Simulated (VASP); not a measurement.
# C (I4/mmm) in VASP: single point with LDA

Aim: the single point of C with LDA.

Everything below comes from runs of VASP 6.6.1. Logs are shortened: lines on timing, memory, paths and dates and some standing lists are left out, and cuts for length are marked.

## (1) The cell of the first run

It takes space group I4/mmm (No. 139, tetragonal). Conventional cell: a = 4.893 Å, b = 4.893 Å, c = 4.748 Å, α = 90.00°, β = 90.00°, γ = 90.00°. Within 2.0 Å of C (site symmetry m) lie 4 C at 1.46 to 1.59 Å.

## (2) Single point, LDA (strain +0.015 along x and y, -0.015 along z)

INCAR

```
  ALGO = Normal
  EDIFF = 1E-6
  ENCUT = 1300
  GGA = CA
  GGA_COMPAT = False
  ISIF = 2
  ISMEAR = 0
  LASPH = True
  LCHARG = False
  LREAL = False
  LWAVE = False
  NBANDS = 26
  NELM = 120
  PREC = Accurate
  SIGMA = 0.05
```

KPOINTS

```
k-points
0
Gamma
  8 8 8
```

POSCAR

```
C
1.0
   -2.4465542730      2.4465542730      2.3742423240
    2.4465542730     -2.4465542730      2.3742423240
    2.4465542730      2.4465542730     -2.3742423240
C
8
Direct
    0.3254710859      0.0000000000      0.0000000000
    0.6745289141      0.6745289141      0.6745289141
    0.0000000000      0.3254710859      0.0000000000
    0.0000000000      0.0000000000      0.3254710859
    0.0000000000      0.6745289141      0.0000000000
    0.3254710859      0.3254710859      0.3254710859
    0.6745289141      0.0000000000      0.0000000000
    0.0000000000      0.0000000000      0.6745289141
```

Potentials or basis: VASP PAW LDA potentials, release 64 (C_h).

Command:

```sh
$ cat potpaw_LDA.64/C_h/POTCAR > POTCAR
$ mpirun -np 1 vasp_std > vasp.out
```

OUTCAR:

```text
EDIFF = 1E-6
   ENCUT = 1300
   GGA = CA
   ISIF = 2
   ISMEAR = 0
   LASPH = True
   LREAL = False
   NELM = 120
   PREC = Accurate

 ion  position               nearest neighbor table
   1  0.325  0.000  0.000-   7 1.46
   2  0.675  0.675  0.675-   6 1.46
   3  0.000  0.325  0.000-   5 1.46
   4  0.000  0.000  0.325-   8 1.46
   5  0.000  0.675  0.000-   3 1.46
   6  0.325  0.325  0.325-   2 1.46
   7  0.675  0.000  0.000-   1 1.46
   8  0.000  0.000  0.675-   4 1.46

  LATTYP: Found a body centered tetragonal cell.
 ALAT       =     4.8931085460
 C/A-ratio  =     0.9704433497

  Lattice vectors:

 A1 = (  -2.4465542730,   2.4465542730,   2.3742423240)
 A2 = (   2.4465542730,  -2.4465542730,   2.3742423240)
 A3 = (   2.4465542730,   2.4465542730,  -2.3742423240)

Analysis of symmetry for initial positions (statically):
=====================================================================
 Subroutine PRICEL returns:
 Original cell was already a primitive cell.

 Routine SETGRP: Setting up the symmetry group for a
 body centered tetragonal supercell.

 Subroutine GETGRP returns: Found 16 space group operations
 (whereof 16 operations were pure point group operations)
 out of a pool of 16 trial point group operations.

The static configuration has the point symmetry D_4h.

Analysis of symmetry for dynamics (positions and initial velocities):
=====================================================================
 Subroutine PRICEL returns:
 Original cell was already a primitive cell.

 Routine SETGRP: Setting up the symmetry group for a
 body centered tetragonal supercell.

 Subroutine GETGRP returns: Found 16 space group operations
 (whereof 16 operations were pure point group operations)
 out of a pool of 16 trial point group operations.

The dynamic configuration has the point symmetry D_4h.

 Subroutine INISYM returns: Found 16 space group operations
 (whereof 16 operations are pure point group operations),
 and found     1 'primitive' translations

----------------------------------------------------------------------------------------

                                     Primitive cell

  volume of cell :      56.8453

  direct lattice vectors                    reciprocal lattice vectors
    -2.446554273  2.446554273  2.374242324     0.000000000  0.204369061  0.210593500
     2.446554273 -2.446554273  2.374242324     0.204369061  0.000000000  0.210593500
     2.446554273  2.446554273 -2.374242324     0.204369061  0.204369061  0.000000000

  length of vectors
     4.196222377  4.196222377  4.196222377     0.293455849  0.293455849  0.289021498

  position of ions in fractional coordinates (direct lattice)
     0.325471086  0.000000000  0.000000000
     0.674528914  0.674528914  0.674528914
     0.000000000  0.325471086  0.000000000
     1.000000000  1.000000000  0.325471086
     0.000000000  0.674528914  0.000000000
     0.325471086  0.325471086  0.325471086
     0.674528914  0.000000000  0.000000000
     1.000000000  1.000000000  0.674528914

  ion indices of the primitive-cell ions
   primitive index   ion index
                 1           1
                 2           2
                 3           3
                 4           4
                 5           5
                 6           6
                 7           7
                 8           8

----------------------------------------------------------------------------------------

 KPOINTS: k-points

Automatic generation of k-mesh.
 Grid dimensions read from file:
 generate k-points for:    8    8    8

 Generating k-lattice:

  Cartesian coordinates                     Fractional coordinates (reciprocal lattice)
     0.000000000  0.025546133  0.026324187     0.125000000  0.000000000 -0.000000000
     0.025546133  0.000000000  0.026324187     0.000000000  0.125000000 -0.000000000
     0.025546133  0.025546133  0.000000000     0.000000000  0.000000000  0.125000000

  Length of vectors
     0.036681981  0.036681981  0.036127687

  Shift w.r.t. Gamma in fractional coordinates (k-lattice)
     0.000000000  0.000000000  0.000000000

 Subroutine IBZKPT returns following result:
 ===========================================

 Found     59 irreducible k-points:

 Following reciprocal coordinates:
            Coordinates               Weight
  0.000000  0.000000  0.000000      1.000000
  0.125000  0.000000  0.000000      8.000000
  0.250000  0.000000  0.000000      8.000000
  0.375000  0.000000 -0.000000      8.000000
  0.500000  0.000000  0.000000      4.000000
  0.125000  0.125000  0.000000      8.000000
[... 16 lines left out ...]
  0.250000  0.125000  0.125000     16.000000
  0.375000  0.125000  0.125000      8.000000
 [... further k-points ...]
   k-points           NKPTS =     59   k-points in BZ     NKDIM =     59   number of bands    NBANDS=     26
   number of dos      NEDOS =    301   number of ions     NIONS =      8
   total plane-waves  NPLWV = 125000
   dimension x,y,z NGX =    50 NGY =   50 NGZ =   50
   dimension x,y,z NGXF=   100 NGYF=  100 NGZF=  100
   ions per type =               8
   NGX,Y,Z   is equivalent  to a cutoff of  19.81, 19.81, 19.81 a.u.
   NGXF,Y,Z  is equivalent  to a cutoff of  39.62, 39.62, 39.62 a.u.
 SYSTEM =  unknown system
   PREC   = accura    normal or accurate (medium, high low for compatibility)
   ISTART =      0    job   : 0-new  1-cont  2-samecut
   ICHARG =      2    charge: 1-file 2-atom 10-const
   ISPIN  =      1    spin polarized calculation?
   LNONCOLLINEAR =      F non collinear calculations
   LSORBIT =      F    spin-orbit coupling
   LASPH  =      T    aspherical Exc in radial PAW
   ENCUT  = 1300.0 eV  95.55 Ry    9.77 a.u.  12.34 12.34 12.34*2*pi/ulx,y,z
   NELM   =    120;   NELMIN=  2; NELMDL= -5     # of ELM steps
   EDIFF  = 0.1E-05   stopping-criterion for ELM
   LREAL  =      F    real-space projection
   EDIFFG = 0.1E-04   stopping-criterion for IOM
   NSW    =      0    number of steps for IOM
   IBRION =     -1    ionic relax: 0-MD 1-quasi-New 2-CG
   NFREE  =      0    steps in history (QN), initial steepest desc. (CG)
   ISIF   =      2    stress and relaxation
   ISYM   =      2    0-nonsym 1-usesym 2-fastsym
   POTIM  = 0.5000    time-step for ionic-motion
   TEBEG  =    0.0;   TEEND  =   0.0 temperature during run
   PSTRESS=    0.0 pullay stress
   NELECT =      32.0000    total number of electrons
   NUPDOWN=      -1.0000    fix difference up-down
   EMIN   =  10.00;   EMAX   =-10.00  energy-range for DOS
   EFERMI =   0.00;   METHOD = LEGACY
   ISMEAR =     0;   SIGMA  =   0.05  broadening in eV -4-tet -1-fermi 0-gaus
   EFERMI_NEDOS =   21; number of points for ismear=-14 and -15
   IALGO  =     38    algorithm
   IMIX   =      4    mixing-type and parameters
     AMIX     =   0.40;   BMIX     =  1.00
     AMIX_MAG =   1.60;   BMIX_MAG =  1.00
  volume/ion in A,a.u.               =       7.11        47.95
  Fermi-wavevector in a.u.,A,eV,Ry     =   1.351740  2.554419 24.860588  1.827202
  Thomas-Fermi vector in A             =   2.479137
   LORBIT       =      0    0 simple, 1 ext, 2 COOP (PROOUT), +10 PAW based schemes
   GGA     = CA    functional components
   LHFCALC =     F    Hartree Fock is set to
   AEXX    =    0.0000 exact exchange contribution
   IVDW    =     0    specifies the selected vdW correction
   LEPSILON=     F    determine dielectric tensor
   LRPA    =     F    only Hartree local field effects (RPA)
 non-spin polarized calculation
 Gauss-broadening in eV      SIGMA  =   0.05
  energy-cutoff  :     1300.00
  volume of cell :       56.85
 maximum number of plane-waves:      6102
 NGX is ok and might be reduce to    50

 number of electron      32.0000000 magnetization

 Free energy of the ion-electron system (eV)
  ---------------------------------------------------
  ext. energy  EPLUGINS =         0.00000000
  ---------------------------------------------------
  free energy    TOTEN  =       -75.28663490 eV

  energy without entropy =      -75.28663490  energy(sigma->0) =      -75.28663490

 E-fermi :   8.1246     XC(G=0): -12.0673

 val. band max:        7.8606519235   @ k =   0.5000   0.5000   0.5000
 cond. band min:      10.5417566811   @ k =   0.1250   0.1250   0.1250
 fundamental gap:      2.6811047575
 Fermi energy:         8.1245968154

 k-point     1 :       0.0000    0.0000    0.0000
  band No.  band energies     occupation
      1     -13.2267      2.00000
      2      -5.2824      2.00000
      3      -5.2824      2.00000
      4      -4.6983      2.00000
      5      -4.3698      2.00000
      6      -3.9734      2.00000
[... 18 lines left out ...]
     25      18.9277      0.00000
     26      18.9863      0.00000

 k-point     2 :       0.1250    0.0000    0.0000
  band No.  band energies     occupation
      1     -13.1283      2.00000
      2      -6.0900      2.00000
      3      -5.7937      2.00000
      4      -4.9199      2.00000
      5      -4.2916      2.00000
      6      -3.9910      2.00000
[... 18 lines left out ...]
     25      18.8472      0.00000
     26      19.1930      0.00000

 k-point     3 :       0.2500    0.0000    0.0000
  band No.  band energies     occupation
      1     -12.8593      2.00000
      2      -7.3232      2.00000
      3      -6.4001      2.00000
      4      -4.8633      2.00000
      5      -4.4878      2.00000
      6      -4.0954      2.00000
[... 572 lines left out ...]
 k-point    23 :       0.2500    0.1250    0.1250
  band No.  band energies     occupation
      1     -12.4350      2.00000
      2      -8.2179      2.00000
      3      -7.0744      2.00000
      4      -6.2974      2.00000
      5      -3.4610      2.00000
      6      -3.0223      2.00000
[... 18 lines left out ...]
     25      19.2114      0.00000
     26      19.4537      0.00000

 k-point    24 :       0.3750    0.1250    0.1250
  band No.  band energies     occupation
      1     -12.3003      2.00000
      2      -8.4011      2.00000
      3      -7.3772      2.00000
      4      -6.3532      2.00000
      5      -3.4736      2.00000
      6      -2.9781      2.00000
[... 18 lines left out ...]
     25      19.4114      0.00000
     26      19.4640      0.00000

 [... further k-points ...]

------------------------ aborting loop because EDIFF is reached ----------------------------------------

  FORCE on cell =-STRESS in cart. coord.  units (eV):
  Direction    XX          YY          ZZ          XY          YZ          ZX
  --------------------------------------------------------------------------------------
  -------------------------------------------------------------------------------------
  Total       -3.4962156     -3.4962156      2.8144831      0.0000000      0.0000000      0.0000000
  in kB      -98.5403367    -98.5403367     79.3258048      0.0000000      0.0000000      0.0000000
  external PRESSURE =     -39.2516229 kB  Pullay stress =       0.0000000 kB

 VOLUME and BASIS-vectors are now :
 -----------------------------------------------------------------------------
  energy-cutoff  :     1300.00
  volume of cell :       56.85
      direct lattice vectors                 reciprocal lattice vectors
    -2.446554273  2.446554273  2.374242324     0.000000000  0.204369061  0.210593500
     2.446554273 -2.446554273  2.374242324     0.204369061  0.000000000  0.210593500
     2.446554273  2.446554273 -2.374242324     0.204369061  0.204369061  0.000000000

 POSITION                                       TOTAL-FORCE (eV/Angst)
 -----------------------------------------------------------------------------------
     -0.79628      0.79628      0.77275         0.240096     -0.240096      0.510589
      1.65027      1.65027      1.60150         0.240096      0.240096     -0.510589
      0.79628     -0.79628      0.77275        -0.240096      0.240096      0.510589
      0.79628      0.79628     -0.77275        -0.240096     -0.240096     -0.510589
      1.65027     -1.65027      1.60150         0.240096     -0.240096     -0.510589
      0.79628      0.79628      0.77275        -0.240096     -0.240096      0.510589
     -1.65027      1.65027      1.60150        -0.240096      0.240096     -0.510589
      1.65027      1.65027     -1.60150         0.240096      0.240096      0.510589
 -----------------------------------------------------------------------------------
    total drift:                               -0.000000     -0.000000      0.000000

  FREE ENERGIE OF THE ION-ELECTRON SYSTEM (eV)
  ---------------------------------------------------
  free  energy   TOTEN  =       -75.2866348978 eV

  energy  without entropy=      -75.2866348978  energy(sigma->0) =      -75.28663490
```

Run time: 3.7 min. Hardware: 1 thread of Intel Xeon Platinum 8488C (Sapphire Rapids), shared host; peak memory 0.4 GiB.

Results:

| Property | Result |
| --- | --- |
| Free energy | -75.2866 eV |
| Pressure | -3.9 GPa |
| Largest force | 0.613 eV/Å |
| Band gap on the k mesh | 2.68 eV (least direct gap 3.55 eV) |

Forces on the atoms (eV/Å):
```
C    0.240 -0.240  0.511
C    0.240  0.240 -0.511
C   -0.240  0.240  0.511
C   -0.240 -0.240 -0.511
C    0.240 -0.240 -0.511
C   -0.240 -0.240  0.511
C   -0.240  0.240 -0.511
C    0.240  0.240  0.511
```

Caveat: the cell differs from its parent crystal (strain +0.015 along x and y, -0.015 along z); the stress differs along the axes, from -10 to 8 GPa. A k mesh can miss the band edges.
